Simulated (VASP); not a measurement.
# Zn4HO4 (a cell with a defect) in VASP: a series of runs

Runs on Zn4HO4 (a cell with a defect). Level: PBE. Tasks: single point.

Everything below comes from runs of VASP 6.6.1. Logs are shortened: lines on timing, memory, paths and dates and some standing lists are left out, and cuts for length are marked.

**1. The cell of the first run**

The cell holds a defect, 9 atoms: a = 3.249 Å, b = 6.499 Å, c = 5.206 Å, α = 90.00°, β = 90.00°, γ = 120.00°.

**2. Single point, PBE**

Input file INCAR:

```
PREC     = Accurate       # precision mode
ENCUT    = 520            # plane-wave cutoff, eV
EDIFF    = 1E-6           # SCF threshold, eV
ISMEAR   = -1             # smearing method
SIGMA    = 0.1            # smearing width, eV
LREAL    = False          # projectors in reciprocal space
LASPH    = True           # aspherical terms in the spheres
NELM     = 120            # most SCF steps
ALGO     = Normal         # electronic algorithm
ISIF     = 2              # what is computed and relaxed
LWAVE    = False          # write WAVECAR
LCHARG   = False          # write CHGCAR
GGA      = PE             # functional
NBANDS   = 46             # bands
GGA_COMPAT= False
```

Input file KPOINTS:

```
regular mesh
0
Gamma
  4 2 2
```

Input file POSCAR:

```
Zn4HO4
1.0
    3.2493080000      0.0000000000      0.0000000000
   -3.2493080000      5.6279660000      0.0000000000
    0.0000000000      0.0000000000      5.2057090000
Zn O H
4 4 1
Direct
    0.3333333926      0.3333333926      0.4999999040
    0.6666666074      0.1666666074      0.0000000000
    0.3333333926      0.8333333926      0.4999999040
    0.6666666074      0.6666666074      0.0000000000
    0.6666666074      0.1666666074      0.3790100445
    0.3333333926      0.3333333926      0.8790099485
    0.6666666074      0.6666666074      0.3790100445
    0.3333333926      0.8333333926      0.8790099485
    0.0062932150      0.0062932150     -0.3973529830
```

Potentials or basis: VASP PAW PBE potentials, release 64 (Zn, O, H).

On the command line:

```console
$ cat potpaw_PBE.64/Zn/POTCAR potpaw_PBE.64/O/POTCAR potpaw_PBE.64/H/POTCAR > POTCAR
$ mpirun -np 1 vasp_std > vasp.out
```

OUTCAR:

```text
PREC = Accurate
   ENCUT = 520
   EDIFF = 1E-6
   ISMEAR = -1
   LREAL = False
   LASPH = True
   NELM = 120
   ISIF = 2
   GGA = PE

 ion  position               nearest neighbor table
   1  0.333  0.333  0.500-   9 1.92   6 1.97   7 1.98   5 1.98   5 1.98
   2  0.667  0.167  0.000-   5 1.97   8 1.98   6 1.98   6 1.98
   3  0.333  0.833  0.500-   9 1.97   9 1.97   8 1.97   5 1.98   7 1.98   7 1.98
   4  0.667  0.667  0.000-   7 1.97   6 1.98   8 1.98   8 1.98
   5  0.667  0.167  0.379-   2 1.97   3 1.98   1 1.98   1 1.98
   6  0.333  0.333  0.879-   1 1.97   4 1.98   2 1.98   2 1.98
   7  0.667  0.667  0.379-   4 1.97   1 1.98   3 1.98   3 1.98
   8  0.333  0.833  0.879-   3 1.97   2 1.98   4 1.98   4 1.98
   9  0.006  0.006  0.603-   1 1.92   3 1.97   3 1.97

  LATTYP: Found a simple orthorhombic cell.
 ALAT       =     3.2493080000
 B/A-ratio  =     1.6020977390
 C/A-ratio  =     1.7320506397

  Lattice vectors:

 A1 = (  -3.2493080000,   0.0000000000,   0.0000000000)
 A2 = (   0.0000000000,   0.0000000000,   5.2057090000)
 A3 = (   0.0000000000,   5.6279660000,   0.0000000000)

Analysis of symmetry for initial positions (statically):
=====================================================================
 Subroutine PRICEL returns:
 Original cell was already a primitive cell.

 Routine SETGRP: Setting up the symmetry group for a
 simple orthorhombic supercell.

 Subroutine GETGRP returns: Found  2 space group operations
 (whereof  2 operations were pure point group operations)
 out of a pool of  8 trial point group operations.

The static configuration has the point symmetry C_1h.

Analysis of symmetry for dynamics (positions and initial velocities):
=====================================================================
 Subroutine PRICEL returns:
 Original cell was already a primitive cell.

 Routine SETGRP: Setting up the symmetry group for a
 simple orthorhombic supercell.

 Subroutine GETGRP returns: Found  2 space group operations
 (whereof  2 operations were pure point group operations)
 out of a pool of  8 trial point group operations.

The dynamic configuration has the point symmetry C_1h.

 Subroutine INISYM returns: Found  2 space group operations
 (whereof  2 operations are pure point group operations),
 and found     1 'primitive' translations

----------------------------------------------------------------------------------------

                                     Primitive cell

  volume of cell :      95.1968

  direct lattice vectors                    reciprocal lattice vectors
     3.249308000  0.000000000  0.000000000     0.307757836  0.177684087  0.000000000
    -3.249308000  5.627966000  0.000000000     0.000000000  0.177684087  0.000000000
     0.000000000  0.000000000  5.205709000     0.000000000  0.000000000  0.192096792

  length of vectors
     3.249308000  6.498615528  5.205709000     0.355368148  0.177684087  0.192096792

  position of ions in fractional coordinates (direct lattice)
     0.333333393  0.333333393  0.499999904
     0.666666607  0.166666607  0.000000000
     0.333333393  0.833333393  0.499999904
     0.666666607  0.666666607  0.000000000
     0.666666607  0.166666607  0.379010044
     0.333333393  0.333333393  0.879009948
     0.666666607  0.666666607  0.379010044
     0.333333393  0.833333393  0.879009948
     0.006293215  0.006293215  0.602647017

  ion indices of the primitive-cell ions
   primitive index   ion index
                 1           1
                 2           2
                 3           3
                 4           4
                 5           5
                 6           6
                 7           7
                 8           8
                 9           9

----------------------------------------------------------------------------------------

 KPOINTS: regular mesh

Automatic generation of k-mesh.
 Grid dimensions read from file:
 generate k-points for:    4    2    2

 Generating k-lattice:

  Cartesian coordinates                     Fractional coordinates (reciprocal lattice)
     0.076939459  0.044421022  0.000000000     0.250000000  0.000000000  0.000000000
     0.000000000  0.088842043  0.000000000     0.000000000  0.500000000  0.000000000
     0.000000000  0.000000000  0.096048396     0.000000000  0.000000000  0.500000000

  Length of vectors
     0.088842037  0.088842043  0.096048396

  Shift w.r.t. Gamma in fractional coordinates (k-lattice)
     0.000000000  0.000000000  0.000000000

 Subroutine IBZKPT returns following result:
 ===========================================

 Found     10 irreducible k-points:

 Following reciprocal coordinates:
            Coordinates               Weight
  0.000000  0.000000  0.000000      1.000000
  0.250000  0.000000  0.000000      4.000000
  0.500000  0.000000  0.000000      1.000000
  0.000000  0.500000  0.000000      1.000000
  0.500000  0.500000  0.000000      1.000000
  0.000000  0.000000  0.500000      1.000000
  0.250000  0.000000  0.500000      4.000000
  0.500000  0.000000  0.500000      1.000000
  0.000000  0.500000  0.500000      1.000000
  0.500000  0.500000  0.500000      1.000000
   k-points           NKPTS =     10   k-points in BZ     NKDIM =     10   number of bands    NBANDS=     46
   number of dos      NEDOS =    301   number of ions     NIONS =      9
   total plane-waves  NPLWV =  46080
   dimension x,y,z NGX =    24 NGY =   48 NGZ =   40
   dimension x,y,z NGXF=    48 NGYF=   96 NGZF=   80
   ions per type =               4   4   1
   NGX,Y,Z   is equivalent  to a cutoff of  12.28, 12.28, 12.77 a.u.
   NGXF,Y,Z  is equivalent  to a cutoff of  24.56, 24.56, 25.55 a.u.
 SYSTEM =  unknown system
   PREC   = accura    normal or accurate (medium, high low for compatibility)
   ISTART =      0    job   : 0-new  1-cont  2-samecut
   ICHARG =      2    charge: 1-file 2-atom 10-const
   ISPIN  =      1    spin polarized calculation?
   LNONCOLLINEAR =      F non collinear calculations
   LSORBIT =      F    spin-orbit coupling
   LASPH  =      T    aspherical Exc in radial PAW
   ENCUT  =  520.0 eV  38.22 Ry    6.18 a.u.   6.04 12.08  9.68*2*pi/ulx,y,z
   NELM   =    120;   NELMIN=  2; NELMDL= -5     # of ELM steps
   EDIFF  = 0.1E-05   stopping-criterion for ELM
   LREAL  =      F    real-space projection
   EDIFFG = 0.1E-04   stopping-criterion for IOM
   NSW    =      0    number of steps for IOM
   IBRION =     -1    ionic relax: 0-MD 1-quasi-New 2-CG
   NFREE  =      0    steps in history (QN), initial steepest desc. (CG)
   ISIF   =      2    stress and relaxation
   ISYM   =      2    0-nonsym 1-usesym 2-fastsym
   POTIM  = 0.5000    time-step for ionic-motion
   TEBEG  =    0.0;   TEEND  =   0.0 temperature during run
   PSTRESS=    0.0 pullay stress
   NELECT =      73.0000    total number of electrons
   NUPDOWN=      -1.0000    fix difference up-down
   EMIN   =  10.00;   EMAX   =-10.00  energy-range for DOS
   EFERMI =   0.00;   METHOD = LEGACY
   ISMEAR =    -1;   SIGMA  =   0.10  broadening in eV -4-tet -1-fermi 0-gaus
   EFERMI_NEDOS =   21; number of points for ismear=-14 and -15
   IALGO  =     38    algorithm
   IMIX   =      4    mixing-type and parameters
     AMIX     =   0.40;   BMIX     =  1.00
     AMIX_MAG =   1.60;   BMIX_MAG =  1.00
  volume/ion in A,a.u.               =      10.58        71.38
  Fermi-wavevector in a.u.,A,eV,Ry     =   1.498448  2.831656 30.549797  2.245347
  Thomas-Fermi vector in A             =   2.610206
   LORBIT       =      0    0 simple, 1 ext, 2 COOP (PROOUT), +10 PAW based schemes
   GGA     = PE    functional components
   LHFCALC =     F    Hartree Fock is set to
   AEXX    =    0.0000 exact exchange contribution
   IVDW    =     0    specifies the selected vdW correction
   LEPSILON=     F    determine dielectric tensor
   LRPA    =     F    only Hartree local field effects (RPA)
 non-spin polarized calculation
  energy-cutoff  :      520.00
  volume of cell :       95.20
 maximum number of plane-waves:      2600
   NGX = 13   NGY = 25   NGZ = 19

 number of electron      73.0000034 magnetization

 Free energy of the ion-electron system (eV)
  ---------------------------------------------------
  ext. energy  EPLUGINS =         0.00000000
  ---------------------------------------------------
  free energy    TOTEN  =       -36.47287006 eV

  energy without entropy =      -36.40293774  energy(sigma->0) =      -36.43790390

 E-fermi :   2.4196     XC(G=0): -11.1331

 val. band max:        2.3659939869   @ k =   0.2500   0.0000   0.0000
 cond. band min:       2.5962597859   @ k =   0.2500   0.0000   0.5000
 fundamental gap:      0.2302657991
 Fermi energy:         2.4195675377

 k-point     1 :       0.0000    0.0000    0.0000
  band No.  band energies     occupation
      1     -16.8160      2.00000
      2     -16.1070      2.00000
      3     -16.0358      2.00000
      4     -15.8492      2.00000
      5      -5.2948      2.00000
      6      -4.7024      2.00000
[... 38 lines left out ...]
     45      13.3836      0.00000
     46      13.5592      0.00000

 k-point     2 :       0.2500    0.0000    0.0000
  band No.  band energies     occupation
      1     -16.4998      2.00000
      2     -16.1178      2.00000
      3     -15.9171      2.00000
      4     -15.8409      2.00000
      5      -5.2927      2.00000
      6      -4.5489      2.00000
[... 38 lines left out ...]
     45      12.0975      0.00000
     46      12.3216      0.00000

 k-point     3 :       0.5000    0.0000    0.0000
  band No.  band energies     occupation
      1     -16.1257      2.00000
      2     -16.0846      2.00000
      3     -15.8585      2.00000
      4     -15.8398      2.00000
      5      -5.3589      2.00000
      6      -4.7040      2.00000
[... 332 lines left out ...]
     45      12.2280      0.00000
     46      12.5528      0.00000

 k-point    10 :       0.5000    0.5000    0.5000
  band No.  band energies     occupation
      1     -16.0627      2.00000
      2     -15.9989      2.00000
      3     -15.9124      2.00000
      4     -15.9100      2.00000
      5      -5.2882      2.00000
      6      -4.6996      2.00000
[... 38 lines left out ...]
     45      10.7296      0.00000
     46      10.9040      0.00000

------------------------ aborting loop because EDIFF is reached ----------------------------------------

  FORCE on cell =-STRESS in cart. coord.  units (eV):
  Direction    XX          YY          ZZ          XY          YZ          ZX
  --------------------------------------------------------------------------------------
  -------------------------------------------------------------------------------------
  Total        5.3056551      4.9491287      7.0170276      0.0000000      0.0529866      0.0000000
  in kB       89.2950464     83.2946487    118.0977261      0.0000000      0.8917729      0.0000000
  external PRESSURE =      96.8958071 kB  Pullay stress =       0.0000000 kB

 VOLUME and BASIS-vectors are now :
 -----------------------------------------------------------------------------
  energy-cutoff  :      520.00
  volume of cell :       95.20
      direct lattice vectors                 reciprocal lattice vectors
     3.249308000  0.000000000  0.000000000     0.307757836  0.177684087  0.000000000
    -3.249308000  5.627966000  0.000000000     0.000000000  0.177684087  0.000000000
     0.000000000  0.000000000  5.205709000     0.000000000  0.000000000  0.192096792

 POSITION                                       TOTAL-FORCE (eV/Angst)
 -----------------------------------------------------------------------------------
      0.00000      1.87599      2.60285         0.000000     -0.215195     -0.007425
      1.62465      0.93799      0.00000         0.000000     -0.030023     -0.074816
     -1.62465      4.68997      2.60285         0.000000      0.144774      0.121341
      0.00000      3.75198      0.00000         0.000000      0.015836     -0.114522
      1.62465      0.93799      1.97302        -0.000000      0.650823     -0.755050
      0.00000      1.87599      4.57587         0.000000      0.327935      0.344186
      0.00000      3.75198      1.97302         0.000000     -0.639204     -0.135424
     -1.62465      4.68997      4.57587        -0.000000     -0.257377      0.619347
      0.00000      0.03542      3.13721         0.000000      0.002431      0.002363
 -----------------------------------------------------------------------------------
    total drift:                               -0.000000      0.000101     -0.000627

  FREE ENERGIE OF THE ION-ELECTRON SYSTEM (eV)
  ---------------------------------------------------
  free  energy   TOTEN  =       -36.4728700645 eV

  energy  without entropy=      -36.4029377369  energy(sigma->0) =      -36.43790390
```

Wall time 96 s (1 thread of Intel Xeon 8481C, shared host); peak memory 0.21 GiB.

What came out:

```
Free energy            : -36.4729 eV
Pressure               : 9.7 GPa
Largest force          : 0.997 eV/Å
Band gap on the k mesh : zero (an odd number of electrons rules out a gap without spin polarisation)
```

Forces on the atoms (eV/Å):
```
Zn   0.000 -0.215 -0.007
Zn   0.000 -0.030 -0.075
Zn   0.000  0.145  0.121
Zn   0.000  0.016 -0.115
O    0.000  0.651 -0.755
O    0.000  0.328  0.344
O    0.000 -0.639 -0.135
O    0.000 -0.257  0.619
H    0.000  0.002  0.002
```

Caveat: the k points lie up to 0.60 Å⁻¹ apart, too coarse for converged energies and pressures of a metal; an odd number of electrons without spin polarisation forces a metal; a magnetic or distorted state may lie lower.

[end of part 1 of 3]

The gap in the log of VASP goes by the Fermi energy; the results here count the filled bands.